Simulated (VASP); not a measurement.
# MoHSe2 in VASP: a series of runs

MoHSe2 is run at these levels: PBE+D3(BJ); tasks: single point.

Everything below comes from runs of VASP 6.6.1. Logs are shortened: lines on timing, memory, paths and dates and some standing lists are left out, and cuts for length are marked.

## (1) The cell of the first run

The cell holds a slab with vacuum, 4 atoms: a = 3.282 Å, b = 3.282 Å, c = 18.850 Å, α = 90.00°, β = 90.00°, γ = 120.00°.

## (2) Single point, PBE+D3(BJ), collinear spin

INCAR

```
SYSTEM = MoHSe2
  ALGO = Normal
  DIPOL = 0.5 0.5 0.337
  EDIFF = 1E-6
  ENCUT = 400
  GGA = PE
  GGA_COMPAT = .FALSE.
  IDIPOL = 3
  ISIF = 2
  ISMEAR = 0
  ISPIN = 2
  IVDW = 12
  LASPH = .TRUE.
  LCHARG = .TRUE.
  LDIPOL = .TRUE.
  LELF = .TRUE.
  LMAXMIX = 4
  LORBIT = 11
  LREAL = .FALSE.
  LVACPOTAV = .TRUE.
  LVHAR = .TRUE.
  LWAVE = .FALSE.
  MAGMOM = 0 0 0 1
  NBANDS = 26
  NELM = 200
  NELMDL = -8
  PREC = Accurate
  SIGMA = 0.05
```

KPOINTS

```
k-points
0
G
  9 9 1
  0 0 0
```

POSCAR

```
MoHSe2
1.0
    3.2820569396      0.0000000000      0.0000000000
   -1.6410284698      2.8423446863      0.0000000000
    0.0000000000      0.0000000000     18.8500024245
Se Mo H
2 1 1
Direct
    0.3333333333      0.6666666667      0.2122015642
    0.3333333333      0.6666666667      0.3899205029
    0.0000000000      0.0000000000      0.3010594200
    0.5000000000      1.3333333333      0.4452341357
```

Potentials or basis: VASP PAW PBE potentials, release 64 (Se, Mo_sv, H).

On the command line:

```console
cat potpaw_PBE.64/Se/POTCAR potpaw_PBE.64/Mo_sv/POTCAR potpaw_PBE.64/H/POTCAR > POTCAR
mpirun -np 1 vasp_std > vasp.out
```

OUTCAR:

```text
SYSTEM = MoHSe2
   EDIFF = 1E-6
   ENCUT = 400
   GGA = PE
   ISIF = 2
   ISMEAR = 0
   ISPIN = 2
   IVDW = 12
   LASPH = .TRUE.
   LORBIT = 11
   LREAL = .FALSE.
   NELM = 200
   NELMDL = -8
   PREC = Accurate
 IVDW          = 12

 ion  position               nearest neighbor table
   1  0.333  0.667  0.212-   3 2.53   3 2.53   3 2.53
   2  0.333  0.667  0.390-   4 1.78   3 2.53   3 2.53   3 2.53
   3  0.000  0.000  0.301-   1 2.53   1 2.53   1 2.53   2 2.53   2 2.53   2 2.53
   4  0.500  0.333  0.445-   2 1.78

  LATTYP: Found a hexagonal cell.
 ALAT       =     3.2820569396
 C/A-ratio  =     5.7433502134

  Lattice vectors:

 A1 = (   3.2820569396,   0.0000000000,   0.0000000000)
 A2 = (  -1.6410284698,   2.8423446863,   0.0000000000)
 A3 = (   0.0000000000,   0.0000000000,  18.8500024245)

Analysis of symmetry for initial positions (statically):
=====================================================================
 Subroutine PRICEL returns:
 Original cell was already a primitive cell.

 Routine SETGRP: Setting up the symmetry group for a
 hexagonal supercell.

 Subroutine GETGRP returns: Found  1 space group operations
 (whereof  1 operations were pure point group operations)
 out of a pool of 24 trial point group operations.

The static configuration has the point symmetry C_1 .

Analysis of symmetry for dynamics (positions and initial velocities):
=====================================================================
 Subroutine PRICEL returns:
 Original cell was already a primitive cell.

 Routine SETGRP: Setting up the symmetry group for a
 hexagonal supercell.

 Subroutine GETGRP returns: Found  1 space group operations
 (whereof  1 operations were pure point group operations)
 out of a pool of 24 trial point group operations.

The dynamic configuration has the point symmetry C_1 .

Analysis of structural, dynamic, and magnetic symmetry:
=====================================================================
 Subroutine PRICEL returns:
 Original cell was already a primitive cell.

 Routine SETGRP: Setting up the symmetry group for a
 hexagonal supercell.

 Subroutine GETGRP returns: Found  1 space group operations
 (whereof  1 operations were pure point group operations)
 out of a pool of 24 trial point group operations.

The overall configuration has the point symmetry C_1 .

 Subroutine INISYM returns: Found  1 space group operations
 (whereof  1 operations are pure point group operations),
 and found     1 'primitive' translations

----------------------------------------------------------------------------------------

                                     Primitive cell

  volume of cell :     175.8467

  direct lattice vectors                    reciprocal lattice vectors
     3.282056940  0.000000000  0.000000000     0.304686975  0.175911107  0.000000000
    -1.641028470  2.842344686  0.000000000     0.000000000  0.351822214  0.000000000
     0.000000000  0.000000000 18.850002425     0.000000000  0.000000000  0.053050391

  length of vectors
     3.282056940  3.282056940 18.850002425     0.351822214  0.351822214  0.053050391

  position of ions in fractional coordinates (direct lattice)
     0.333333333  0.666666667  0.212201564
     0.333333333  0.666666667  0.389920503
     0.000000000  0.000000000  0.301059420
     0.500000000  0.333333333  0.445234136

  ion indices of the primitive-cell ions
   primitive index   ion index
                 1           1
                 2           2
                 3           3
                 4           4

----------------------------------------------------------------------------------------

 KPOINTS: k-points

Automatic generation of k-mesh.
 Grid dimensions read from file:
 generate k-points for:    9    9    1

 Generating k-lattice:

  Cartesian coordinates                     Fractional coordinates (reciprocal lattice)
     0.033854108  0.019545679  0.000000000     0.111111111  0.000000000  0.000000000
     0.000000000  0.039091357  0.000000000     0.000000000  0.111111111  0.000000000
     0.000000000  0.000000000  0.053050391     0.000000000  0.000000000  1.000000000

  Length of vectors
     0.039091357  0.039091357  0.053050391

  Shift w.r.t. Gamma in fractional coordinates (k-lattice)
     0.000000000  0.000000000  0.000000000

 Subroutine IBZKPT returns following result:
 ===========================================

 Found     41 irreducible k-points:

 Following reciprocal coordinates:
            Coordinates               Weight
  0.000000  0.000000  0.000000      1.000000
  0.111111  0.000000  0.000000      2.000000
  0.000000  0.111111  0.000000      2.000000
 -0.111111  0.111111  0.000000      2.000000
  0.222222  0.000000  0.000000      2.000000
  0.000000  0.222222  0.000000      2.000000
[... 16 lines left out ...]
  0.333333  0.111111  0.000000      2.000000
 -0.111111  0.444444  0.000000      2.000000
 [... further k-points ...]
   k-points           NKPTS =     41   k-points in BZ     NKDIM =     41   number of bands    NBANDS=     26
   number of dos      NEDOS =    301   number of ions     NIONS =      4
   total plane-waves  NPLWV =  72576
   dimension x,y,z NGX =    24 NGY =   24 NGZ =  126
   dimension x,y,z NGXF=    48 NGYF=   48 NGZF=  252
   ions per type =               2   1   1
   NGX,Y,Z   is equivalent  to a cutoff of  12.16, 12.16, 11.11 a.u.
   NGXF,Y,Z  is equivalent  to a cutoff of  24.31, 24.31, 22.22 a.u.
 SYSTEM =  MoHSe2
   PREC   = accura    normal or accurate (medium, high low for compatibility)
   ISTART =      0    job   : 0-new  1-cont  2-samecut
   ICHARG =      2    charge: 1-file 2-atom 10-const
   ISPIN  =      2    spin polarized calculation?
   LNONCOLLINEAR =      F non collinear calculations
   LSORBIT =      F    spin-orbit coupling
   LASPH  =      T    aspherical Exc in radial PAW
   ENCUT  =  400.0 eV  29.40 Ry    5.42 a.u.   5.35  5.35 30.74*2*pi/ulx,y,z
   NELM   =    200;   NELMIN=  2; NELMDL= -8     # of ELM steps
   EDIFF  = 0.1E-05   stopping-criterion for ELM
   LREAL  =      F    real-space projection
   EDIFFG = 0.1E-04   stopping-criterion for IOM
   NSW    =      0    number of steps for IOM
   IBRION =     -1    ionic relax: 0-MD 1-quasi-New 2-CG
   NFREE  =      0    steps in history (QN), initial steepest desc. (CG)
   ISIF   =      2    stress and relaxation
   ISYM   =      2    0-nonsym 1-usesym 2-fastsym
   POTIM  = 0.5000    time-step for ionic-motion
   TEBEG  =    0.0;   TEEND  =   0.0 temperature during run
   PSTRESS=    0.0 pullay stress
   NELECT =      27.0000    total number of electrons
   NUPDOWN=      -1.0000    fix difference up-down
   EMIN   =  10.00;   EMAX   =-10.00  energy-range for DOS
   EFERMI =   0.00;   METHOD = LEGACY
   ISMEAR =     0;   SIGMA  =   0.05  broadening in eV -4-tet -1-fermi 0-gaus
   EFERMI_NEDOS =   21; number of points for ismear=-14 and -15
   IALGO  =     38    algorithm
   IMIX   =      4    mixing-type and parameters
     AMIX     =   0.40;   BMIX     =  1.00
     AMIX_MAG =   1.60;   BMIX_MAG =  1.00
  volume/ion in A,a.u.               =      43.96       296.67
  Fermi-wavevector in a.u.,A,eV,Ry     =   0.876633  1.656597 10.455888  0.768486
  Thomas-Fermi vector in A             =   1.996470
   LORBIT       =     11    0 simple, 1 ext, 2 COOP (PROOUT), +10 PAW based schemes
   GGA     = PE    functional components
   LHFCALC =     F    Hartree Fock is set to
   AEXX    =    0.0000 exact exchange contribution
   IVDW    =    12    specifies the selected vdW correction
   LEPSILON=     F    determine dielectric tensor
   LRPA    =     F    only Hartree local field effects (RPA)
 spin polarized calculation
 Gauss-broadening in eV      SIGMA  =   0.05
  energy-cutoff  :      400.00
  volume of cell :      175.85
 maximum number of plane-waves:      3253
 NGX is ok and might be reduce to    24
   NGX = 11   NGY = 11   NGZ = 61

 dipolmoment           0.000000      0.000000      0.000015 electrons x Angstroem

 number of electron      27.0000003 magnetization      -0.0018412

 number of electron      27.0000003 magnetization       0.0000513

 dipolmoment           0.000000      0.000000     -0.000615 electrons x Angstroem

 Free energy of the ion-electron system (eV)
  ---------------------------------------------------
  ext. energy  EPLUGINS =         0.00000000
  ---------------------------------------------------
  free energy    TOTEN  =       -21.52643356 eV

  energy without entropy =      -21.52485442  energy(sigma->0) =      -21.52564399

 E-fermi :  -0.5970     XC(G=0):  -4.4267

 val. band max:       -0.5981239891   @ k =  -0.1111   0.4444   0.0000
 cond. band min:      -0.5115185405   @ k =   0.0000   0.3333   0.0000
 fundamental gap:      0.0866054486
 Fermi energy:        -0.5969574132

 spin component 1

 k-point     1 :       0.0000    0.0000    0.0000
  band No.  band energies     occupation
      1     -61.9465      1.00000
      2     -36.1257      1.00000
      3     -35.9673      1.00000
      4     -35.9183      1.00000
      5     -16.0906      1.00000
      6     -14.8383      1.00000
[... 661 lines left out ...]
     24       8.0186      0.00000
     25       8.4027      0.00000

 [... further k-points ...]

 spin component 2

 k-point     1 :       0.0000    0.0000    0.0000
  band No.  band energies     occupation
      1     -61.9465      1.00000
      2     -36.1257      1.00000
      3     -35.9673      1.00000
      4     -35.9183      1.00000
      5     -16.0906      1.00000
      6     -14.8383      1.00000
[... 661 lines left out ...]
     24       8.0193      0.00000
     25       8.4022      0.00000

 [... further k-points ...]

 [bands above 25 left out]

------------------------ aborting loop because EDIFF is reached ----------------------------------------

 Edisp (eV)   -1.14323

 E8    (eV) :    -0.5095

  FORCE on cell =-STRESS in cart. coord.  units (eV):
  Direction    XX          YY          ZZ          XY          YZ          ZX
  --------------------------------------------------------------------------------------
  -------------------------------------------------------------------------------------
  Total      -0.29235    -0.92245     2.14664     0.37382     0.30865     0.90723
  in kB      -2.66365    -8.40468    19.55850     3.40597     2.81218     8.26600
  external pressure =        2.83 kB  Pullay stress =        0.00 kB

 VOLUME and BASIS-vectors are now :
 -----------------------------------------------------------------------------
  energy-cutoff  :      400.00
  volume of cell :      175.85
      direct lattice vectors                 reciprocal lattice vectors
     3.282056940  0.000000000  0.000000000     0.304686975  0.175911107  0.000000000
    -1.641028470  2.842344686  0.000000000     0.000000000  0.351822214  0.000000000
     0.000000000  0.000000000 18.850002425     0.000000000  0.000000000  0.053050391

 POSITION                                       TOTAL-FORCE (eV/Angst)
 -----------------------------------------------------------------------------------
     -0.00000      1.89490      4.00000        -0.095808     -0.012203     -0.049050
     -0.00000      1.89490      7.35000         0.893026     -0.500367      1.363363
      0.00000      0.00000      5.67497        -0.521535      0.098852     -1.298696
      1.09402      0.94745      8.39266        -0.275683      0.413718     -0.015618
 -----------------------------------------------------------------------------------
    total drift:                               -0.000000      0.000006      0.000650

  FREE ENERGIE OF THE ION-ELECTRON SYSTEM (eV)
  ---------------------------------------------------
  free  energy   TOTEN  =       -22.6696675225 eV

  energy  without entropy=      -22.6680883814  energy(sigma->0) =      -22.66887795

 vacuum level on the upper side and lower side of the slab         4.065         4.076

 total charge

# of ion       s       p       d       tot
------------------------------------------
    1        1.478   2.323   0.064   3.865
    2        1.474   2.297   0.104   3.874
    3        2.268   6.182   3.995  12.446
    4        0.449   0.012   0.000   0.461
--------------------------------------------------
tot          5.668  10.813   4.163  20.645

 magnetization (x)

# of ion       s       p       d       tot
------------------------------------------
    1        0.000   0.000  -0.000   0.000
    2        0.000  -0.000   0.000   0.000
    3        0.000   0.000   0.000   0.000
    4        0.000  -0.000   0.000   0.000
--------------------------------------------------
tot          0.000   0.000   0.000   0.000
```

Run time: 13 min. Hardware: 1 thread of Oxide Virtual Turin-like, shared host; peak memory 0.4 GiB.

Results:

```
Free energy                                           : -22.6697 eV
Largest force                                         : 1.705 eV/Å
Net moment                                            : 0.00 μB per cell
Valence electrons inside the program's atomic spheres : Se 3.87; Mo 12.45; H 0.46
Dispersion energy per atom                            : -0.286 eV
```

Forces on the atoms (eV/Å):
```
Se  -0.096 -0.012 -0.049
Se   0.893 -0.500  1.363
Mo  -0.522  0.099 -1.299
H   -0.276  0.414 -0.016
```

## (3) Single point, PBE+D3(BJ), collinear spin

INCAR

```
PREC = Accurate ; ENCUT = 400
EDIFF = 1E-6 ; ISMEAR = 0
SIGMA = 0.05 ; LREAL = F
LASPH = T ; NELM = 200
ALGO = Normal ; ISIF = 2
LWAVE = F ; LCHARG = T
ISPIN = 2 ; MAGMOM = 0 0 0 1
LORBIT = 11 ; LMAXMIX = 4
LDIPOL = T ; IDIPOL = 3
DIPOL = 0.5 0.5 0.340 ; GGA = PE
IVDW = 12 ; LELF = T
LVHAR = T ; LVACPOTAV = T
NBANDS = 26 ; GGA_COMPAT = F
NELMDL = -8
```

KPOINTS

```
regular mesh
0
Gamma
  9 9 1
```

Edit POSCAR of step 2 so:

```diff
@@ -11,2 +11,2 @@
     0.0000000000      0.0000000000      0.3010594200
-    0.5000000000      1.3333333333      0.4452341357
+    0.8333333333      1.0000000000      0.4584296054
```

Potentials or basis: VASP PAW PBE potentials, release 64 (Se, Mo_sv, H).

On the command line:

```console
cat potpaw_PBE.64/Se/POTCAR potpaw_PBE.64/Mo_sv/POTCAR potpaw_PBE.64/H/POTCAR > POTCAR
mpirun -np 1 vasp_std > vasp.out
```

Run time: 11 min. Hardware: 1 thread of Oxide Virtual Turin-like, shared host; peak memory 0.39 GiB.

It converged, with:

| Item | Value |
| --- | --- |
| Free energy | -22.3419 eV |
| Largest force | 0.878 eV/Å |
| Net moment | 0.83 μB per cell |
| Site moments | Se +0.00, +0.03; Mo +0.28; H +0.20 μB |
| Valence electrons inside the program's atomic spheres | Se 3.87; Mo 12.44; H 0.42 |
| Dispersion energy per atom | -0.289 eV |

Forces on the atoms (eV/Å):
```
Se   0.026 -0.002 -0.035
Se   0.172  0.147  0.849
Mo   0.145 -0.105 -0.832
H   -0.342 -0.039  0.019
```

Levels at points of the mesh, in eV from the Fermi level:
Spin up:
```
           k point  band 12  band 13  band 14  band 15  band 16  band 17
(0.00, 0.00, 0.00)    -1.92    -1.44     1.14     2.00     2.05     2.36
```
Spin down:
| k point | band 9 | band 10 | band 11 | band 12 | band 13 | band 14 | band 15 | band 16 | band 17 | band 18 |
| --- | --- | --- | --- | --- | --- | --- | --- | --- | --- | --- |
| (0.00, 0.00, 0.00) | -2.79 | -2.78 | -1.83 | -1.77 | -1.19 | 1.77 | 2.13 | 2.33 | 2.43 | 2.60 |

Caveat: a moment this small can come from the mesh or the smearing.
